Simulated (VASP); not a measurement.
# Ti (Fm-3m) in VASP: single point with PBEsol

Aim: the single point of Ti with PBEsol.

All numbers are computed with VASP 6.6.1; they aren't measurements. Logs are shortened: lines on timing, memory, paths and dates and some standing lists are left out, and cuts for length are marked.

**1. The cell of the first run**

It takes space group Fm-3m (No. 225, cubic). The conventional cell has a = 4.055 Å, b = 4.055 Å, c = 4.055 Å, α = 90.00°, β = 90.00°, γ = 90.00°. Ti (site symmetry m-3m) has 12 Ti at 2.87 Å within 3.8 Å.

This isn't the form of Ti at room conditions, which is hcp.

**2. Single point, PBEsol**

Input file INCAR:

```
ALGO = Normal
EDIFF = 1E-6
ENCUT = 500
GGA = PS
GGA_COMPAT = F
ISIF = 2
ISMEAR = 0
LASPH = T
LCHARG = T
LELF = T
LREAL = F
LVHAR = T
LWAVE = F
NBANDS = 32
NELM = 120
PREC = Accurate
SIGMA = 0.1
```

Input file KPOINTS:

```
k-points
0
Gamma
  6 6 6
```

Input file POSCAR:

```
Ti
1.0
    4.0551211570      0.0000000000      0.0000000000
    0.0000000000      4.0551211570      0.0000000000
    0.0000000000      0.0000000000      4.0551211570
Ti
4
Direct
    0.0000000000      0.0000000000      0.0000000000
    0.0000000000      0.5000000000      0.5000000000
    0.5000000000      0.0000000000      0.5000000000
    0.5000000000      0.5000000000      0.0000000000
```

Potentials or basis: VASP PAW PBE potentials, release 64 (Ti_sv).

On the command line:

```console
> cat potpaw_PBE.64/Ti_sv/POTCAR > POTCAR
> mpirun -np 1 vasp_std > vasp.out
```

OUTCAR:

```text
EDIFF = 1E-6
   ENCUT = 500
   GGA = PS
   ISIF = 2
   ISMEAR = 0
   LASPH = T
   LREAL = F
   NELM = 120
   PREC = Accurate

 ion  position               nearest neighbor table
   1  0.000  0.000  0.000-   2 2.87   3 2.87   4 2.87   2 2.87   3 2.87   2 2.87   4 2.87   2 2.87
                             3 2.87   4 2.87   3 2.87   4 2.87
   2  0.000  0.500  0.500-   1 2.87   3 2.87   4 2.87   1 2.87   4 2.87   1 2.87   3 2.87   1 2.87
                             3 2.87   4 2.87   4 2.87   3 2.87
   3  0.500  0.000  0.500-   1 2.87   2 2.87   4 2.87   1 2.87   4 2.87   2 2.87   4 2.87   4 2.87
                             1 2.87   2 2.87   1 2.87   2 2.87
   4  0.500  0.500  0.000-   1 2.87   2 2.87   3 2.87   2 2.87   3 2.87   1 2.87   3 2.87   3 2.87
                             1 2.87   2 2.87   2 2.87   1 2.87

  LATTYP: Found a simple cubic cell.
 ALAT       =     4.0551211570

  Lattice vectors:

 A1 = (   4.0551211570,   0.0000000000,   0.0000000000)
 A2 = (   0.0000000000,   4.0551211570,   0.0000000000)
 A3 = (   0.0000000000,   0.0000000000,   4.0551211570)

Analysis of symmetry for initial positions (statically):
=====================================================================
 Subroutine PRICEL returns following result:

  LATTYP: Found a face centered cubic cell.
 ALAT       =     4.0551211570

  Lattice vectors:

 A1 = (   2.0275605785,  -2.0275605785,   0.0000000000)
 A2 = (   2.0275605785,   0.0000000000,   2.0275605785)
 A3 = (   0.0000000000,  -2.0275605785,   2.0275605785)

   4 primitive cells build up your supercell.

 Routine SETGRP: Setting up the symmetry group for a
 simple cubic supercell.

 Subroutine GETGRP returns: Found 48 space group operations
 (whereof 48 operations were pure point group operations)
 out of a pool of 48 trial point group operations.

The static configuration has the point symmetry O_h .

Analysis of symmetry for dynamics (positions and initial velocities):
=====================================================================
 Subroutine PRICEL returns following result:

  LATTYP: Found a face centered cubic cell.
 ALAT       =     4.0551211570

  Lattice vectors:

 A1 = (   2.0275605785,  -2.0275605785,   0.0000000000)
 A2 = (   2.0275605785,   0.0000000000,   2.0275605785)
 A3 = (   0.0000000000,  -2.0275605785,   2.0275605785)

   4 primitive cells build up your supercell.

 Routine SETGRP: Setting up the symmetry group for a
 simple cubic supercell.

 Subroutine GETGRP returns: Found 48 space group operations
 (whereof 48 operations were pure point group operations)
 out of a pool of 48 trial point group operations.

The dynamic configuration has the point symmetry O_h .

 Subroutine INISYM returns: Found 48 space group operations
 (whereof 48 operations are pure point group operations),
 and found     4 'primitive' translations

----------------------------------------------------------------------------------------

                                     Primitive cell

  volume of cell :      16.6706

  direct lattice vectors                    reciprocal lattice vectors
     2.027560579 -2.027560579  0.000000000     0.246601756 -0.246601756 -0.246601756
     2.027560579  0.000000000  2.027560579     0.246601756  0.246601756  0.246601756
     0.000000000 -2.027560579  2.027560579    -0.246601756 -0.246601756  0.246601756

  length of vectors
     2.867403669  2.867403669  2.867403669     0.427126771  0.427126771  0.427126771

  position of ions in fractional coordinates (direct lattice)
     0.000000000  0.000000000  0.000000000

  ion indices of the primitive-cell ions
   primitive index   ion index
                 1           1

----------------------------------------------------------------------------------------

 KPOINTS: k-points

Automatic generation of k-mesh.
 Grid dimensions read from file:
 generate k-points for:    6    6    6

 Generating k-lattice:

  Cartesian coordinates                     Fractional coordinates (reciprocal lattice)
     0.041100293  0.000000000  0.000000000     0.166666667  0.000000000  0.000000000
     0.000000000  0.041100293  0.000000000     0.000000000  0.166666667  0.000000000
     0.000000000  0.000000000  0.041100293     0.000000000  0.000000000  0.166666667

  Length of vectors
     0.041100293  0.041100293  0.041100293

  Shift w.r.t. Gamma in fractional coordinates (k-lattice)
     0.000000000  0.000000000  0.000000000

 Subroutine IBZKPT returns following result:
 ===========================================

 Found     20 irreducible k-points:

 Following reciprocal coordinates:
            Coordinates               Weight
  0.000000  0.000000  0.000000      1.000000
  0.166667  0.000000  0.000000      6.000000
  0.333333  0.000000  0.000000      6.000000
  0.500000  0.000000  0.000000      3.000000
  0.166667  0.166667  0.000000     12.000000
  0.333333  0.166667  0.000000     24.000000
[... 12 lines left out ...]
  0.500000  0.500000  0.333333      6.000000
  0.500000  0.500000  0.500000      1.000000
   k-points           NKPTS =     20   k-points in BZ     NKDIM =     20   number of bands    NBANDS=     32
   number of dos      NEDOS =    301   number of ions     NIONS =      4
   total plane-waves  NPLWV =  27000
   dimension x,y,z NGX =    30 NGY =   30 NGZ =   30
   dimension x,y,z NGXF=    60 NGYF=   60 NGZF=   60
   ions per type =               4
   NGX,Y,Z   is equivalent  to a cutoff of  12.30, 12.30, 12.30 a.u.
   NGXF,Y,Z  is equivalent  to a cutoff of  24.60, 24.60, 24.60 a.u.
 SYSTEM =  unknown system
   PREC   = accura    normal or accurate (medium, high low for compatibility)
   ISTART =      0    job   : 0-new  1-cont  2-samecut
   ICHARG =      2    charge: 1-file 2-atom 10-const
   ISPIN  =      1    spin polarized calculation?
   LNONCOLLINEAR =      F non collinear calculations
   LSORBIT =      F    spin-orbit coupling
   LASPH  =      T    aspherical Exc in radial PAW
   ENCUT  =  500.0 eV  36.75 Ry    6.06 a.u.   7.39  7.39  7.39*2*pi/ulx,y,z
   NELM   =    120;   NELMIN=  2; NELMDL= -5     # of ELM steps
   EDIFF  = 0.1E-05   stopping-criterion for ELM
   LREAL  =      F    real-space projection
   EDIFFG = 0.1E-04   stopping-criterion for IOM
   NSW    =      0    number of steps for IOM
   IBRION =     -1    ionic relax: 0-MD 1-quasi-New 2-CG
   NFREE  =      0    steps in history (QN), initial steepest desc. (CG)
   ISIF   =      2    stress and relaxation
   ISYM   =      2    0-nonsym 1-usesym 2-fastsym
   POTIM  = 0.5000    time-step for ionic-motion
   TEBEG  =    0.0;   TEEND  =   0.0 temperature during run
   PSTRESS=    0.0 pullay stress
   NELECT =      48.0000    total number of electrons
   NUPDOWN=      -1.0000    fix difference up-down
   EMIN   =  10.00;   EMAX   =-10.00  energy-range for DOS
   EFERMI =   0.00;   METHOD = LEGACY
   ISMEAR =     0;   SIGMA  =   0.10  broadening in eV -4-tet -1-fermi 0-gaus
   EFERMI_NEDOS =   21; number of points for ismear=-14 and -15
   IALGO  =     38    algorithm
   IMIX   =      4    mixing-type and parameters
     AMIX     =   0.40;   BMIX     =  1.00
     AMIX_MAG =   1.60;   BMIX_MAG =  1.00
  volume/ion in A,a.u.               =      16.67       112.50
  Fermi-wavevector in a.u.,A,eV,Ry     =   1.467185  2.772577 29.288316  2.152630
  Thomas-Fermi vector in A             =   2.582833
   LORBIT       =      0    0 simple, 1 ext, 2 COOP (PROOUT), +10 PAW based schemes
   GGA     = PS    functional components
   LHFCALC =     F    Hartree Fock is set to
   AEXX    =    0.0000 exact exchange contribution
   IVDW    =     0    specifies the selected vdW correction
   LEPSILON=     F    determine dielectric tensor
   LRPA    =     F    only Hartree local field effects (RPA)
 non-spin polarized calculation
 Gauss-broadening in eV      SIGMA  =   0.10
  energy-cutoff  :      500.00
  volume of cell :       66.68
 maximum number of plane-waves:      1743
 NGX is ok and might be reduce to    30

 number of electron      48.0000007 magnetization

 Free energy of the ion-electron system (eV)
  ---------------------------------------------------
  ext. energy  EPLUGINS =         0.00000000
  ---------------------------------------------------
  free energy    TOTEN  =       -33.15836165 eV

  energy without entropy =      -33.12119197  energy(sigma->0) =      -33.13977681

 E-fermi :   8.5585     XC(G=0): -11.8334

 val. band max:        8.5550913418   @ k =   0.3333   0.1667   0.1667
 cond. band min:       8.5807530501   @ k =   0.3333   0.1667   0.0000
 fundamental gap:      0.0256617083
 Fermi energy:         8.5584564749

 k-point     1 :       0.0000    0.0000    0.0000
  band No.  band energies     occupation
      1     -47.8746      2.00000
      2     -47.6798      2.00000
      3     -47.6798      2.00000
      4     -47.6798      2.00000
      5     -24.4983      2.00000
      6     -24.4983      2.00000
[... 24 lines left out ...]
     31      11.5656      0.00000
     32      12.2874      0.00000

 k-point     2 :       0.1667    0.0000    0.0000
  band No.  band energies     occupation
      1     -47.8617      2.00000
      2     -47.6929      2.00000
      3     -47.6796      2.00000
      4     -47.6796      2.00000
      5     -24.4689      2.00000
      6     -24.4689      2.00000
[... 24 lines left out ...]
     31      11.2238      0.00000
     32      11.9646      0.00000

 k-point     3 :       0.3333    0.0000    0.0000
  band No.  band energies     occupation
      1     -47.8262      2.00000
      2     -47.7288      2.00000
      3     -47.6794      2.00000
      4     -47.6794      2.00000
      5     -24.3881      2.00000
      6     -24.3881      2.00000
[... 24 lines left out ...]
     31      11.2101      0.00000
     32      11.2103      0.00000

 k-point     4 :       0.5000    0.0000    0.0000
  band No.  band energies     occupation
      1     -47.7776      2.00000
      2     -47.7776      2.00000
      3     -47.6792      2.00000
      4     -47.6792      2.00000
      5     -24.2763      2.00000
      6     -24.2763      2.00000
[... 24 lines left out ...]
     31      10.6669      0.00000
     32      10.6914      0.00000

 k-point     5 :       0.1667    0.1667    0.0000
  band No.  band energies     occupation
      1     -47.8495      2.00000
      2     -47.6919      2.00000
      3     -47.6919      2.00000
      4     -47.6804      2.00000
      5     -24.4403      2.00000
      6     -24.4355      2.00000
[... 444 lines left out ...]
     31       9.9053      0.00000
     32       9.9053      0.00000

 k-point    18 :       0.5000    0.3333    0.3333
  band No.  band energies     occupation
      1     -47.7400      2.00000
      2     -47.7400      2.00000
      3     -47.7154      2.00000
      4     -47.7154      2.00000
      5     -24.5006      2.00000
      6     -24.5006      2.00000
[... 24 lines left out ...]
     31       9.7179      0.00000
     32       9.7179      0.00000

 k-point    19 :       0.5000    0.5000    0.3333
  band No.  band energies     occupation
      1     -47.7276      2.00000
      2     -47.7276      2.00000
      3     -47.7276      2.00000
      4     -47.7276      2.00000
      5     -24.5126      2.00000
      6     -24.5126      2.00000
[... 24 lines left out ...]
     31       9.4592      0.00000
     32       9.4592      0.00000

 k-point    20 :       0.5000    0.5000    0.5000
  band No.  band energies     occupation
      1     -47.7273      2.00000
      2     -47.7273      2.00000
      3     -47.7273      2.00000
      4     -47.7273      2.00000
      5     -24.5518      2.00000
      6     -24.5518      2.00000
[... 24 lines left out ...]
     31       9.3026      0.00000
     32       9.3026      0.00000

------------------------ aborting loop because EDIFF is reached ----------------------------------------

  FORCE on cell =-STRESS in cart. coord.  units (eV):
  Direction    XX          YY          ZZ          XY          YZ          ZX
  --------------------------------------------------------------------------------------
  -------------------------------------------------------------------------------------
  Total       -0.1438570     -0.1438570     -0.1438570     -0.0000000      0.0000000     -0.0000000
  in kB       -3.4564493     -3.4564493     -3.4564493     -0.0000000      0.0000000     -0.0000000
  external PRESSURE =      -3.4564493 kB  Pullay stress =       0.0000000 kB

 VOLUME and BASIS-vectors are now :
 -----------------------------------------------------------------------------
  energy-cutoff  :      500.00
  volume of cell :       66.68
      direct lattice vectors                 reciprocal lattice vectors
     4.055121157  0.000000000  0.000000000     0.246601756  0.000000000  0.000000000
     0.000000000  4.055121157  0.000000000     0.000000000  0.246601756  0.000000000
     0.000000000  0.000000000  4.055121157     0.000000000  0.000000000  0.246601756

 POSITION                                       TOTAL-FORCE (eV/Angst)
 -----------------------------------------------------------------------------------
      0.00000      0.00000      0.00000         0.000000      0.000000     -0.000000
      0.00000      2.02756      2.02756        -0.000000      0.000000     -0.000000
      2.02756      0.00000      2.02756        -0.000000     -0.000000      0.000000
      2.02756      2.02756      0.00000        -0.000000     -0.000000      0.000000
 -----------------------------------------------------------------------------------
    total drift:                                0.000000      0.000000     -0.000000

  FREE ENERGIE OF THE ION-ELECTRON SYSTEM (eV)
  ---------------------------------------------------
  free  energy   TOTEN  =       -33.1583616469 eV

  energy  without entropy=      -33.1211919715  energy(sigma->0) =      -33.13977681
```

Run time: 49 s. Hardware: 1 thread of Intel Xeon 8481C, shared host; peak memory 0.18 GiB.

What came out:

| Quantity | Value |
| --- | --- |
| Free energy | -33.1584 eV |
| Pressure | -0.3 GPa |
| Band gap on the k mesh | zero (bands 24 and 25 overlap by 1.29 eV) |

Levels at points of the mesh, in eV from the Fermi level:
```
           k point  band 21  band 22  band 23  band 24  band 25  band 26  band 27  band 28
(0.00, 0.00, 0.00)    -1.85    -1.85    -1.85     0.88     0.88     0.88     2.60     2.60
(0.50, 0.00, 0.00)    -0.66    -0.66    -0.42    -0.42    -0.42    -0.42     1.19     1.19
(0.50, 0.50, 0.00)    -0.37    -0.37    -0.37    -0.37    -0.07    -0.07    -0.07    -0.07
(0.50, 0.50, 0.50)     0.73     0.73     0.73     0.73     0.74     0.74     0.74     0.74
```

Caveat: the PAW data sets were made with another functional, which shifts forces and pressure a little.

The gap in the log of VASP goes by the Fermi energy; the results here count the filled bands.